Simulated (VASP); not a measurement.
# Sb (R-3m) in VASP: single point with LDA

Aim: the single point of Sb with LDA.

All numbers are computed with VASP 6.6.1; they aren't measurements. Logs are shortened: lines on timing, memory, paths and dates and some standing lists are left out, and cuts for length are marked.

## 1. The cell of the first run

It takes space group R-3m (No. 166, trigonal). The conventional cell has a = 4.324 Å, b = 4.324 Å, c = 11.038 Å, α = 90.00°, β = 90.00°, γ = 120.00°. Within 3.9 Å of Sb (site symmetry 3m) lie 6 Sb at 2.93 to 3.29 Å.

## 2. Single point, LDA

Input file INCAR:

```
SYSTEM = Sb
  ALGO = Normal
  EDIFF = 1E-6
  ENCUT = 500
  GGA_COMPAT = .False.
  ISIF = 2
  ISMEAR = 0
  LASPH = .True.
  LCHARG = .False.
  LREAL = .False.
  LWAVE = .False.
  NBANDS = 12
  NELM = 120
  PREC = Accurate
  SIGMA = 0.1
```

Input file KPOINTS:

```
k-points
0
Gamma
  12 12 12
  0 0 0
```

Input file POSCAR:

```
Sb
1.0
    2.1618830286      1.2481637485      3.6791929025
   -2.1618830286      1.2481637485      3.6791929025
    0.0000000000     -2.4963274970      3.6791929025
Sb
2
Direct
    0.2361730247      0.2361730247      0.2361730247
    0.7638269753      0.7638269753      0.7638269753
```

Potentials or basis: VASP PAW LDA potentials, release 64 (Sb).

Command:

```bash
cat potpaw_LDA.64/Sb/POTCAR > POTCAR
mpirun -np 1 vasp_std > vasp.out
```

OUTCAR:

```text
SYSTEM = Sb
   EDIFF = 1E-6
   ENCUT = 500
   ISIF = 2
   ISMEAR = 0
   LASPH = .True.
   LREAL = .False.
   NELM = 120
   PREC = Accurate

 ion  position               nearest neighbor table
   1  0.236  0.236  0.236-   2 2.93   2 2.93   2 2.93   2 3.29   2 3.29   2 3.29
   2  0.764  0.764  0.764-   1 2.93   1 2.93   1 2.93   1 3.29   1 3.29   1 3.29

  LATTYP: Found a trigonal (rhomboedric) cell.
 ALAT       =     4.4461344319
 COS(alpha) =     0.5271436772

  Lattice vectors:

 A1 = (   2.1618830286,   1.2481637485,   3.6791929025)
 A2 = (  -2.1618830286,   1.2481637485,   3.6791929025)
 A3 = (   0.0000000000,  -2.4963274970,   3.6791929025)

Analysis of symmetry for initial positions (statically):
=====================================================================
 Subroutine PRICEL returns:
 Original cell was already a primitive cell.

 Routine SETGRP: Setting up the symmetry group for a
 trigonal (rhombohedral) supercell.

 Subroutine GETGRP returns: Found 12 space group operations
 (whereof 12 operations were pure point group operations)
 out of a pool of 12 trial point group operations.

The static configuration has the point symmetry D_3d.

Analysis of symmetry for dynamics (positions and initial velocities):
=====================================================================
 Subroutine PRICEL returns:
 Original cell was already a primitive cell.

 Routine SETGRP: Setting up the symmetry group for a
 trigonal (rhombohedral) supercell.

 Subroutine GETGRP returns: Found 12 space group operations
 (whereof 12 operations were pure point group operations)
 out of a pool of 12 trial point group operations.

The dynamic configuration has the point symmetry D_3d.

 Subroutine INISYM returns: Found 12 space group operations
 (whereof 12 operations are pure point group operations),
 and found     1 'primitive' translations

----------------------------------------------------------------------------------------

                                     Primitive cell

  volume of cell :      59.5673

  direct lattice vectors                    reciprocal lattice vectors
     2.161883029  1.248163748  3.679192903     0.231279858  0.133529488  0.090599580
    -2.161883029  1.248163748  3.679192903    -0.231279858  0.133529488  0.090599580
     0.000000000 -2.496327497  3.679192903     0.000000000 -0.267058977  0.090599580

  length of vectors
     4.446134432  4.446134432  4.446134432     0.282008477  0.282008477  0.282008477

  position of ions in fractional coordinates (direct lattice)
     0.236173025  0.236173025  0.236173025
     0.763826975  0.763826975  0.763826975

  ion indices of the primitive-cell ions
   primitive index   ion index
                 1           1
                 2           2

----------------------------------------------------------------------------------------

 KPOINTS: k-points

Automatic generation of k-mesh.
 Grid dimensions read from file:
 generate k-points for:   12   12   12

 Generating k-lattice:

  Cartesian coordinates                     Fractional coordinates (reciprocal lattice)
     0.019273322  0.011127457  0.007549965     0.083333333  0.000000000  0.000000000
    -0.019273322  0.011127457  0.007549965     0.000000000  0.083333333  0.000000000
     0.000000000 -0.022254915  0.007549965     0.000000000  0.000000000  0.083333333

  Length of vectors
     0.023500706  0.023500706  0.023500706

  Shift w.r.t. Gamma in fractional coordinates (k-lattice)
     0.000000000  0.000000000  0.000000000

 Subroutine IBZKPT returns following result:
 ===========================================

 Found    189 irreducible k-points:

 Following reciprocal coordinates:
            Coordinates               Weight
  0.000000  0.000000  0.000000      1.000000
  0.083333  0.000000  0.000000      6.000000
  0.166667  0.000000 -0.000000      6.000000
  0.250000  0.000000  0.000000      6.000000
  0.333333  0.000000 -0.000000      6.000000
  0.416667  0.000000  0.000000      6.000000
[... 16 lines left out ...]
  0.500000  0.166667 -0.000000     12.000000
 -0.416667  0.166667 -0.000000     12.000000
 [... further k-points ...]
   k-points           NKPTS =    189   k-points in BZ     NKDIM =    189   number of bands    NBANDS=     12
   number of dos      NEDOS =    301   number of ions     NIONS =      2
   total plane-waves  NPLWV =  32768
   dimension x,y,z NGX =    32 NGY =   32 NGZ =   32
   dimension x,y,z NGXF=    64 NGYF=   64 NGZF=   64
   ions per type =               2
   NGX,Y,Z   is equivalent  to a cutoff of  11.97, 11.97, 11.97 a.u.
   NGXF,Y,Z  is equivalent  to a cutoff of  23.93, 23.93, 23.93 a.u.
 SYSTEM =  Sb
   PREC   = accura    normal or accurate (medium, high low for compatibility)
   ISTART =      0    job   : 0-new  1-cont  2-samecut
   ICHARG =      2    charge: 1-file 2-atom 10-const
   ISPIN  =      1    spin polarized calculation?
   LNONCOLLINEAR =      F non collinear calculations
   LSORBIT =      F    spin-orbit coupling
   LASPH  =      T    aspherical Exc in radial PAW
   ENCUT  =  500.0 eV  36.75 Ry    6.06 a.u.   8.11  8.11  8.11*2*pi/ulx,y,z
   NELM   =    120;   NELMIN=  2; NELMDL= -5     # of ELM steps
   EDIFF  = 0.1E-05   stopping-criterion for ELM
   LREAL  =      F    real-space projection
   EDIFFG = 0.1E-04   stopping-criterion for IOM
   NSW    =      0    number of steps for IOM
   IBRION =     -1    ionic relax: 0-MD 1-quasi-New 2-CG
   NFREE  =      0    steps in history (QN), initial steepest desc. (CG)
   ISIF   =      2    stress and relaxation
   ISYM   =      2    0-nonsym 1-usesym 2-fastsym
   POTIM  = 0.5000    time-step for ionic-motion
   TEBEG  =    0.0;   TEEND  =   0.0 temperature during run
   PSTRESS=    0.0 pullay stress
   NELECT =      10.0000    total number of electrons
   NUPDOWN=      -1.0000    fix difference up-down
   EMIN   =  10.00;   EMAX   =-10.00  energy-range for DOS
   EFERMI =   0.00;   METHOD = LEGACY
   ISMEAR =     0;   SIGMA  =   0.10  broadening in eV -4-tet -1-fermi 0-gaus
   EFERMI_NEDOS =   21; number of points for ismear=-14 and -15
   IALGO  =     38    algorithm
   IMIX   =      4    mixing-type and parameters
     AMIX     =   0.40;   BMIX     =  1.00
     AMIX_MAG =   1.60;   BMIX_MAG =  1.00
  volume/ion in A,a.u.               =      29.78       200.99
  Fermi-wavevector in a.u.,A,eV,Ry     =   0.903107  1.706624 11.096930  0.815601
  Thomas-Fermi vector in A             =   2.026392
   LORBIT       =      0    0 simple, 1 ext, 2 COOP (PROOUT), +10 PAW based schemes
   GGA     = CA    functional components
   LHFCALC =     F    Hartree Fock is set to
   AEXX    =    0.0000 exact exchange contribution
   IVDW    =     0    specifies the selected vdW correction
   LEPSILON=     F    determine dielectric tensor
   LRPA    =     F    only Hartree local field effects (RPA)
 non-spin polarized calculation
 Gauss-broadening in eV      SIGMA  =   0.10
  energy-cutoff  :      500.00
  volume of cell :       59.57
 maximum number of plane-waves:      1529
   NGX = 17   NGY = 17   NGZ = 17

 number of electron      10.0000000 magnetization

 Free energy of the ion-electron system (eV)
  ---------------------------------------------------
  ext. energy  EPLUGINS =         0.00000000
  ---------------------------------------------------
  free energy    TOTEN  =        -9.62590570 eV

  energy without entropy =       -9.62525600  energy(sigma->0) =       -9.62558085

 E-fermi :   7.2132     XC(G=0):  -9.7856

 val. band max:        7.1148554653   @ k =   0.4167   0.0833   0.0833
 cond. band min:       7.2152460814   @ k =  -0.4167   0.5000   0.4167
 fundamental gap:      0.1003906161
 Fermi energy:         7.2131650708

 k-point     1 :       0.0000    0.0000    0.0000
  band No.  band energies     occupation
      1      -5.4829      2.00000
      2       2.4827      2.00000
      3       5.3170      2.00000
      4       5.4571      2.00000
      5       5.4571      2.00000
      6       9.6042      0.00000
      7      10.0733      0.00000
      8      10.0733      0.00000
      9      12.2199      0.00000
     10      12.2199      0.00000
     11      12.3738      0.00000
     12      13.8507      0.00000

 k-point     2 :       0.0833    0.0000    0.0000
  band No.  band energies     occupation
      1      -5.4061      2.00000
      2       2.1142      2.00000
      3       5.3404      2.00000
      4       5.4497      2.00000
      5       5.6346      2.00000
      6       9.5062      0.00000
      7       9.8481      0.00000
      8       9.8491      0.00000
      9      11.9419      0.00000
     10      12.2559      0.00000
     11      12.2612      0.00000
     12      14.3897      0.00000

 k-point     3 :       0.1667    0.0000   -0.0000
  band No.  band energies     occupation
      1      -5.1764      2.00000
      2       1.2633      2.00000
      3       5.3646      2.00000
      4       5.4371      2.00000
      5       5.9900      2.00000
      6       9.1314      0.00000
      7       9.2944      0.00000
      8       9.3149      0.00000
      9      11.8074      0.00000
     10      12.3668      0.00000
     11      12.5685      0.00000
     12      15.5136      0.00000
[... 286 lines left out ...]
 k-point    23 :       0.5000    0.1667   -0.0000
  band No.  band energies     occupation
      1      -3.2163      2.00000
      2      -1.9189      2.00000
      3       3.8059      2.00000
      4       4.8068      2.00000
      5       5.3269      2.00000
      6       8.7280      0.00000
      7       8.9890      0.00000
      8      10.0478      0.00000
      9      12.7412      0.00000
     10      15.3389      0.00000
     11      16.1603      0.00000
     12      16.3858      0.00000

 k-point    24 :      -0.4167    0.1667   -0.0000
  band No.  band energies     occupation
      1      -2.9336      2.00000
      2      -2.2607      2.00000
      3       3.5952      2.00000
      4       5.1448      2.00000
      5       5.5805      2.00000
      6       8.2049      0.00000
      7       8.6079      0.00000
      8      10.3877      0.00000
      9      13.8628      0.00000
     10      14.2599      0.00000
     11      14.8924      0.00000
     12      17.4818      0.00000

 [... further k-points ...]

------------------------ aborting loop because EDIFF is reached ----------------------------------------

  FORCE on cell =-STRESS in cart. coord.  units (eV):
  Direction    XX          YY          ZZ          XY          YZ          ZX
  --------------------------------------------------------------------------------------
  -------------------------------------------------------------------------------------
  Total       -0.3912874     -0.3912874     -0.3688268      0.0000000     -0.0000000      0.0000000
  in kB      -10.5244383    -10.5244383     -9.9203144      0.0000000     -0.0000000      0.0000000
  external PRESSURE =     -10.3230637 kB  Pullay stress =       0.0000000 kB

 VOLUME and BASIS-vectors are now :
 -----------------------------------------------------------------------------
  energy-cutoff  :      500.00
  volume of cell :       59.57
      direct lattice vectors                 reciprocal lattice vectors
     2.161883029  1.248163748  3.679192903     0.231279858  0.133529488  0.090599580
    -2.161883029  1.248163748  3.679192903    -0.231279858  0.133529488  0.090599580
     0.000000000 -2.496327497  3.679192903     0.000000000 -0.267058977  0.090599580

 POSITION                                       TOTAL-FORCE (eV/Angst)
 -----------------------------------------------------------------------------------
      0.00000      0.00000      2.60678         0.000000     -0.000000     -0.055765
      0.00000      0.00000      8.43080         0.000000      0.000000      0.055765
 -----------------------------------------------------------------------------------
    total drift:                                0.000000     -0.000000      0.000000

  FREE ENERGIE OF THE ION-ELECTRON SYSTEM (eV)
  ---------------------------------------------------
  free  energy   TOTEN  =        -9.6259056960 eV

  energy  without entropy=       -9.6252559996  energy(sigma->0) =       -9.62558085
```

It took 44 s on 1 thread of Intel Xeon 8481C, shared host; peak memory 0.23 GiB.

What came out:

```yaml
Free_energy: -9.6259 eV
Pressure: -1.0 GPa
Largest_force: 0.056 eV/Å
Band_gap_on_the_k_mesh: zero (bands 5 and 6 overlap by 0.24 eV)
```

Forces in eV/Å, atoms in the order of the input:
```
Sb   0.000  0.000 -0.056
Sb   0.000  0.000  0.056
```

Caveat: spin-orbit coupling is left out, which moves the levels of the heavy elements.

The gap in the log of VASP goes by the Fermi energy; the results here count the filled bands.